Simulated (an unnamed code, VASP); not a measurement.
# HC6: VASP beside the unnamed code

INCAR

```
SYSTEM = HC6
PREC = Accurate ; ENCUT = 520
EDIFF = 1E-7 ; ISMEAR = 0
SIGMA = 0.1 ; LREAL = .False.
LASPH = .True. ; NELM = 100
ALGO = Normal ; ISIF = 2
LWAVE = .False. ; LCHARG = .True.
LDIPOL = .True. ; IDIPOL = 3
DIPOL = 0.5 0.5 0.311 ; GGA = PE
LELF = .True. ; LVHAR = .True.
LVACPOTAV = .True. ; NBANDS = 38
```

File KPOINTS:

```
regular mesh
0
Gamma
  6 3 1
  0 0 0
```

Contents of POSCAR:

```
HC6
1.0
    4.9326910638      0.0000000000      0.0000000000
    0.0000000000      8.5222964205      0.0000000000
    0.0000000000      0.0000000000     22.9416055954
C H
12 2
Direct
    0.0000000000      0.0000000000      0.1743557130
    0.5000000000      0.0000000000      0.1743557130
    0.2500000000      0.0000000000      0.2053898368
    0.7500000000      0.0000000000      0.2053898368
    0.2500000000      0.0000000000      0.2674580844
    0.7500000000      0.0000000000      0.2674580844
    0.0000000000      0.0000000000      0.2977124344
    0.5000000000      0.0000000000      0.2977124344
    0.0000000000      0.0000000000      0.3626190265
    0.5000000000      0.0000000000      0.3626190265
    0.2500000000      0.0000000000      0.3897550046
    0.7500000000      0.0000000000      0.3897550046
    0.1739765890      0.0000000000      0.4791123075
    0.3260234110      0.0000000000      0.4791123075
```

Input for the unnamed code:

```yaml
crystal:
  lattice:
    - [4.9326910638, 0.0, 0.0]
    - [0.0, 8.5222964205, 0.0]
    - [0.0, 0.0, 22.9416055954]
  atoms:
    - { symbol: C, position: [0.0, 0.0, 0.174355713] }
    - { symbol: C, position: [0.5, 0.0, 0.174355713] }
    - { symbol: C, position: [0.25, 0.0, 0.2053898368] }
    - { symbol: C, position: [0.75, 0.0, 0.2053898368] }
    - { symbol: C, position: [0.25, 0.0, 0.2674580844] }
    - { symbol: C, position: [0.75, 0.0, 0.2674580844] }
    - { symbol: C, position: [0.0, 0.0, 0.2977124344] }
    - { symbol: C, position: [0.5, 0.0, 0.2977124344] }
    - { symbol: C, position: [0.0, 0.0, 0.3626190265] }
    - { symbol: C, position: [0.5, 0.0, 0.3626190265] }
    - { symbol: C, position: [0.25, 0.0, 0.3897550046] }
    - { symbol: C, position: [0.75, 0.0, 0.3897550046] }
    - { symbol: H, position: [0.173976589, 0.0, 0.4791123075] }
    - { symbol: H, position: [0.326023411, 0.0, 0.4791123075] }
basis:
  ecutwfc: 420
kpoints:
  mp_grid: { grid: [6, 3, 1] }
hamiltonian:
  xc: pbe
  pseudopotentials: { kind: paw, paw: { folder: soft_1 } }
scf:
  occupations: { method: gaussian, width: 0.1 }
output:
  forces: true
  eigenvalues: true
efield:
  axis: 3
  dipole_correction: true
  ramp_width: 0.04
```

Alike in both runs: task single point; functional PBE; k mesh 6 × 3 × 1; occupations gaussian, width 0.1 eV; no spin polarisation.

|  | VASP | unnamed code |
| --- | --- | --- |
| version | VASP 6.6.1 | unnamed code |
| potentials or method | VASP PAW PBE potentials, release 64 (C, H) | scalar-relativistic, plane waves, PAW |
| plane-wave cutoff (eV) | 520 | 420 |
| valence electrons in the cell | 50 | 50 |

```csv
,VASP,unnamed code,unnamed code less VASP
gap on the k mesh at the Fermi level (eV),0.05,0.05,-0.002
least direct gap on the mesh (eV),0.05,0.05,-0.002
rms of the force components (eV/Å),0.866,0.873,+0.0065
```

Atom by atom the forces differ by 0.016 eV/Å (rms over components). The functional is the same, so the differences come from potentials, cutoffs and numerics.

Cost of the runs:

|  | VASP | unnamed code |
| --- | --- | --- |
| wall time | not given | 43 s |
| run on | 1 core | 1 thread |
| processor | virtual AMD Turin | Arm Neoverse V2 |
| launch command | `mpirun -np 1 vasp_std > vasp.out` | `dft run input.yaml --threads 1 --pin off --max-ram 3072MiB --backend cpu --events-out ev --progress --plain --runs-dir out` |

Each time is that of a single run on a shared host, so it is rough. A time includes anything else that the run computed. The unnamed code was a development build. These times show the scale of the cost.
